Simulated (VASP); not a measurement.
# Al2Cu (P-3m1) in VASP: relaxation of cell and atoms with PBE

Aim: the relaxation of cell and atoms of Al2Cu with PBE.

All numbers are computed with VASP 6.6.1; they aren't measurements. Logs are shortened: lines on timing, memory, paths and dates and some standing lists are left out, and cuts for length are marked.

## (1) The cell of the first run

The structure is trigonal, space group P-3m1 (No. 164). Conventional cell: a = 2.829 Å, b = 2.829 Å, c = 6.350 Å, α = 90.00°, β = 90.00°, γ = 120.00°. Within 3.4 Å of Al (site symmetry 3m) lie 3 Cu at 2.59 Å and 9 Al at 2.83 to 2.85 Å. Cu (site symmetry -3m) has 6 Al at 2.59 Å and 6 Cu at 2.83 Å within 3.4 Å.

## (2) Relaxation of cell and atoms, PBE

File INCAR:

```
PREC = Accurate
ENCUT = 600
EDIFF = 1E-7
ISMEAR = 0
SIGMA = 0.1
LREAL = F
LASPH = T
NELM = 80
ALGO = Fast
ISIF = 3
LWAVE = F
LCHARG = F
GGA = PE
IBRION = 2
NSW = 100
EDIFFG = -0.01
```

File KPOINTS:

```
Automatic mesh
0
Gamma
  18 18 8
```

File POSCAR:

```
Al2Cu
1.0
    2.8288531371      0.0000000000      0.0000000000
   -1.4144265685      2.4498586803      0.0000000000
    0.0000000000      0.0000000000      6.3500892945
Al Cu
2 1
Direct
    0.3333333333      0.6666666667      0.1842954763
    0.6666666667      0.3333333333      0.8157045237
    0.0000000000      0.0000000000      0.5000000000
```

Potentials or basis: VASP PAW PBE potentials, release 64 (Al, Cu).

Launch:

```bash
cat potpaw_PBE.64/Al/POTCAR potpaw_PBE.64/Cu/POTCAR > POTCAR
mpirun -np 1 vasp_std > vasp.out
```

OUTCAR:

```text
PREC = Accurate
   ENCUT = 600
   EDIFF = 1E-7
   ISMEAR = 0
   LREAL = F
   LASPH = T
   NELM = 80
   ISIF = 3
   GGA = PE
   IBRION = 2
   NSW = 100
   EDIFFG = -0.01

 ion  position               nearest neighbor table
   1  0.333  0.667  0.184-   3 2.59   3 2.59   3 2.59   2 2.85   2 2.85   2 2.85
   2  0.667  0.333  0.816-   3 2.59   3 2.59   3 2.59   1 2.85   1 2.85   1 2.85
   3  0.000  0.000  0.500-   1 2.59   2 2.59   1 2.59   2 2.59   2 2.59   1 2.59

  LATTYP: Found a hexagonal cell.
 ALAT       =     2.8288531371
 C/A-ratio  =     2.2447574995

  Lattice vectors:

 A1 = (   2.8288531371,   0.0000000000,   0.0000000000)
 A2 = (  -1.4144265685,   2.4498586803,   0.0000000000)
 A3 = (   0.0000000000,   0.0000000000,   6.3500892945)

Analysis of symmetry for initial positions (statically):
=====================================================================
 Subroutine PRICEL returns:
 Original cell was already a primitive cell.

 Routine SETGRP: Setting up the symmetry group for a
 hexagonal supercell.

 Subroutine GETGRP returns: Found 12 space group operations
 (whereof 12 operations were pure point group operations)
 out of a pool of 24 trial point group operations.

The static configuration has the point symmetry D_3d.

Analysis of symmetry for dynamics (positions and initial velocities):
=====================================================================
 Subroutine PRICEL returns:
 Original cell was already a primitive cell.

 Routine SETGRP: Setting up the symmetry group for a
 hexagonal supercell.

 Subroutine GETGRP returns: Found 12 space group operations
 (whereof 12 operations were pure point group operations)
 out of a pool of 24 trial point group operations.

The dynamic configuration has the point symmetry D_3d.

 Subroutine INISYM returns: Found 12 space group operations
 (whereof 12 operations are pure point group operations),
 and found     1 'primitive' translations

----------------------------------------------------------------------------------------

                                     Primitive cell

  volume of cell :      44.0080

  direct lattice vectors                    reciprocal lattice vectors
     2.828853137  0.000000000  0.000000000     0.353500147  0.204093405  0.000000000
    -1.414426568  2.449858680  0.000000000     0.000000000  0.408186810  0.000000000
     0.000000000  0.000000000  6.350089295     0.000000000  0.000000000  0.157478100

  length of vectors
     2.828853137  2.828853137  6.350089295     0.408186810  0.408186810  0.157478100

  position of ions in fractional coordinates (direct lattice)
     0.333333333  0.666666667  0.184295476
     0.666666667  0.333333333  0.815704524
     0.000000000  0.000000000  0.500000000

  ion indices of the primitive-cell ions
   primitive index   ion index
                 1           1
                 2           2
                 3           3

----------------------------------------------------------------------------------------

 KPOINTS: Automatic mesh

Automatic generation of k-mesh.
 Grid dimensions read from file:
 generate k-points for:   18   18    8

 Generating k-lattice:

  Cartesian coordinates                     Fractional coordinates (reciprocal lattice)
     0.019638897  0.011338523  0.000000000     0.055555556  0.000000000  0.000000000
     0.000000000  0.022677045  0.000000000     0.000000000  0.055555556  0.000000000
     0.000000000  0.000000000  0.019684763     0.000000000  0.000000000  0.125000000

  Length of vectors
     0.022677045  0.022677045  0.019684763

  Shift w.r.t. Gamma in fractional coordinates (k-lattice)
     0.000000000  0.000000000  0.000000000

 Subroutine IBZKPT returns following result:
 ===========================================

 Found    266 irreducible k-points:

 Following reciprocal coordinates:
            Coordinates               Weight
  0.000000  0.000000  0.000000      1.000000
  0.055556  0.000000  0.000000      6.000000
  0.111111  0.000000  0.000000      6.000000
  0.166667  0.000000  0.000000      6.000000
  0.222222  0.000000  0.000000      6.000000
  0.277778  0.000000  0.000000      6.000000
[... 16 lines left out ...]
  0.333333  0.111111  0.000000     12.000000
  0.388889  0.111111  0.000000     12.000000
 [... further k-points ...]
   k-points           NKPTS =    266   k-points in BZ     NKDIM =    266   number of bands    NBANDS=     12
   number of dos      NEDOS =    301   number of ions     NIONS =      3
   total plane-waves  NPLWV =  31104
   dimension x,y,z NGX =    24 NGY =   24 NGZ =   54
   dimension x,y,z NGXF=    48 NGYF=   48 NGZF=  108
   ions per type =               2   1
   NGX,Y,Z   is equivalent  to a cutoff of  14.10, 14.10, 14.14 a.u.
   NGXF,Y,Z  is equivalent  to a cutoff of  28.21, 28.21, 28.27 a.u.
 SYSTEM =  unknown system
   PREC   = accura    normal or accurate (medium, high low for compatibility)
   ISTART =      0    job   : 0-new  1-cont  2-samecut
   ICHARG =      2    charge: 1-file 2-atom 10-const
   ISPIN  =      1    spin polarized calculation?
   LNONCOLLINEAR =      F non collinear calculations
   LSORBIT =      F    spin-orbit coupling
   LASPH  =      T    aspherical Exc in radial PAW
   ENCUT  =  600.0 eV  44.10 Ry    6.64 a.u.   5.65  5.65 12.68*2*pi/ulx,y,z
   NELM   =     80;   NELMIN=  2; NELMDL= -5     # of ELM steps
   EDIFF  = 0.1E-06   stopping-criterion for ELM
   LREAL  =      F    real-space projection
   EDIFFG = -.1E-01   stopping-criterion for IOM
   NSW    =    100    number of steps for IOM
   IBRION =      2    ionic relax: 0-MD 1-quasi-New 2-CG
   NFREE  =      1    steps in history (QN), initial steepest desc. (CG)
   ISIF   =      3    stress and relaxation
   ISYM   =      2    0-nonsym 1-usesym 2-fastsym
   POTIM  = 0.5000    time-step for ionic-motion
   TEBEG  =    0.0;   TEEND  =   0.0 temperature during run
   PSTRESS=    0.0 pullay stress
   NELECT =      17.0000    total number of electrons
   NUPDOWN=      -1.0000    fix difference up-down
   EMIN   =  10.00;   EMAX   =-10.00  energy-range for DOS
   EFERMI =   0.00;   METHOD = LEGACY
   ISMEAR =     0;   SIGMA  =   0.10  broadening in eV -4-tet -1-fermi 0-gaus
   EFERMI_NEDOS =   21; number of points for ismear=-14 and -15
   IALGO  =     68    algorithm
   IMIX   =      4    mixing-type and parameters
     AMIX     =   0.40;   BMIX     =  1.00
     AMIX_MAG =   1.60;   BMIX_MAG =  1.00
  volume/ion in A,a.u.               =      14.67        98.99
  Fermi-wavevector in a.u.,A,eV,Ry     =   1.192287  2.253095 19.341330  1.421548
  Thomas-Fermi vector in A             =   2.328328
   LORBIT       =      0    0 simple, 1 ext, 2 COOP (PROOUT), +10 PAW based schemes
   GGA     = PE    functional components
   LHFCALC =     F    Hartree Fock is set to
   AEXX    =    0.0000 exact exchange contribution
   IVDW    =     0    specifies the selected vdW correction
   LEPSILON=     F    determine dielectric tensor
   LRPA    =     F    only Hartree local field effects (RPA)
 conjugate gradient relaxation of ions
 non-spin polarized calculation
 RMM-DIIS sequential band-by-band and
 Gauss-broadening in eV      SIGMA  =   0.10
  energy-cutoff  :      600.00
  volume of cell :       44.01
 maximum number of plane-waves:      1492
 NGX is ok and might be reduce to    24

--------------------------------------- Ionic step        1  -------------------------------------------

 number of electron      17.0000003 magnetization

 Free energy of the ion-electron system (eV)
  ---------------------------------------------------
  ext. energy  EPLUGINS =         0.00000000
  ---------------------------------------------------
  free energy    TOTEN  =       -11.51510362 eV

  energy without entropy =      -11.51224592  energy(sigma->0) =      -11.51367477

------------------------ aborting loop because EDIFF is reached ----------------------------------------

  FORCE on cell =-STRESS in cart. coord.  units (eV):
  Direction    XX          YY          ZZ          XY          YZ          ZX
  --------------------------------------------------------------------------------------
  -------------------------------------------------------------------------------------
  Total        0.3188233      0.3188233     -0.2588912      0.0000000     -0.0000000      0.0000000
  in kB       11.6072502     11.6072502     -9.4253323      0.0000000     -0.0000000      0.0000000
  external PRESSURE =       4.5963894 kB  Pullay stress =       0.0000000 kB
[... 244 lines left out ...]
  energy  without entropy=      -11.5172583591  energy(sigma->0) =      -11.51920243

--------------------------------------- Ionic step        8  -------------------------------------------

 number of electron      17.0000013 magnetization

 Free energy of the ion-electron system (eV)
  ---------------------------------------------------
  ext. energy  EPLUGINS =         0.00000000
  ---------------------------------------------------
  free energy    TOTEN  =       -11.52120164 eV

  energy without entropy =      -11.51726445  energy(sigma->0) =      -11.51923304

 E-fermi :   8.1021     XC(G=0): -10.9005

 val. band max:        8.0976376557   @ k =   0.3333   0.2222   0.2500
 cond. band min:       8.1041746238   @ k =   0.1667   0.0556   0.5000
 fundamental gap:      0.0065369681
 Fermi energy:         8.1020781316

 k-point     1 :       0.0000    0.0000    0.0000
  band No.  band energies     occupation
      1      -2.8602      2.00000
      2       0.6330      2.00000
      3       1.3876      2.00000
      4       4.2046      2.00000
      5       4.5741      2.00000
      6       4.5741      2.00000
      7       4.8404      2.00000
      8       4.8404      2.00000
      9      11.7426      0.00000
     10      13.4996      0.00000
     11      19.0918      0.00000
     12      19.0918      0.00000
[... 331 lines left out ...]
 k-point    24 :       0.3889    0.1111    0.0000
  band No.  band energies     occupation
      1       1.8628      2.00000
      2       3.2184      2.00000
      3       3.7184      2.00000
      4       4.0929      2.00000
      5       4.4901      2.00000
      6       5.1654      2.00000
      7       5.7106      2.00000
      8       6.1040      2.00000
      9       6.8012      2.00000
     10       9.1273      0.00000
     11       9.7770      0.00000
     12      11.3903      0.00000

 [... further k-points ...]

------------------------ aborting loop because EDIFF is reached ----------------------------------------

  FORCE on cell =-STRESS in cart. coord.  units (eV):
  Direction    XX          YY          ZZ          XY          YZ          ZX
  --------------------------------------------------------------------------------------
  -------------------------------------------------------------------------------------
  Total       -0.0073329     -0.0073329     -0.0099415     -0.0000000      0.0000000     -0.0000000
  in kB       -0.2647552     -0.2647552     -0.3589417     -0.0000000      0.0000000     -0.0000000
  external PRESSURE =      -0.2961507 kB  Pullay stress =       0.0000000 kB
[... 18 lines left out ...]
  FREE ENERGIE OF THE ION-ELECTRON SYSTEM (eV)
  ---------------------------------------------------
  free  energy   TOTEN  =       -11.5212016369 eV

  energy  without entropy=      -11.5172644468  energy(sigma->0) =      -11.51923304

 reached required accuracy - stopping structural energy minimisation
```

Wall time 18 min (1 thread of AMD EPYC 7R13 (Zen 3), shared host); peak memory 0.3 GiB.

What came out:

| Item | Value |
| --- | --- |
| Free energy | -11.5212 eV |
| Relaxed volume | 14.79 Å³/atom |
| Relaxed cell | a = 2.866 Å, b = 2.866 Å, c = 6.238 Å, α = 90.00°, β = 90.00°, γ = 120.00° |
| Space group after relaxing (to 0.1 Å) | P-3m1 (No. 164) |
| Energy gained by relaxing | 2.0 meV/atom |
| Ionic steps | 8 |
| Pressure after relaxing | 0.0 GPa |
| Band gap on the k mesh | zero (an odd number of electrons rules out a gap without spin polarisation) |

Forces in eV/Å, atoms in the order of the input:
```
Al   0.000  0.000 -0.002
Al   0.000  0.000  0.002
Cu   0.000  0.000  0.000
```

Step by step:
| step | energy change (eV) | largest force (eV/Å) | pressure (GPa) | volume (Å³) |
| --- | --- | --- | --- | --- |
| 1 | 0.0000 | 0.0878 | 0.46 | 44.01 |
| 2 | -0.0037 | 0.0161 | -0.07 | 44.28 |
| 3 | -0.0047 | 0.0367 | -0.48 | 44.48 |
| 4 | -0.0047 | 0.0451 | -0.56 | 44.52 |
| 5 | -0.0058 | 0.0350 | 0.20 | 44.24 |
| 6 | -0.0058 | 0.0352 | 0.19 | 44.24 |
| 7 | -0.0060 | 0.0147 | 0.07 | 44.31 |
| 8 | -0.0061 | 0.0023 | -0.03 | 44.38 |

Final structure:
```xyz
3
Lattice="2.8659 0.0000 0.0000 -1.4330 2.4820 0.0000 0.0000 0.0000 6.2385" Properties=species:S:1:pos:R:3 pbc="T T T"
Al    0.0000    1.6546    1.1464
Al    1.4330    0.8273    5.0920
Cu    0.0000    0.0000    3.1192
```
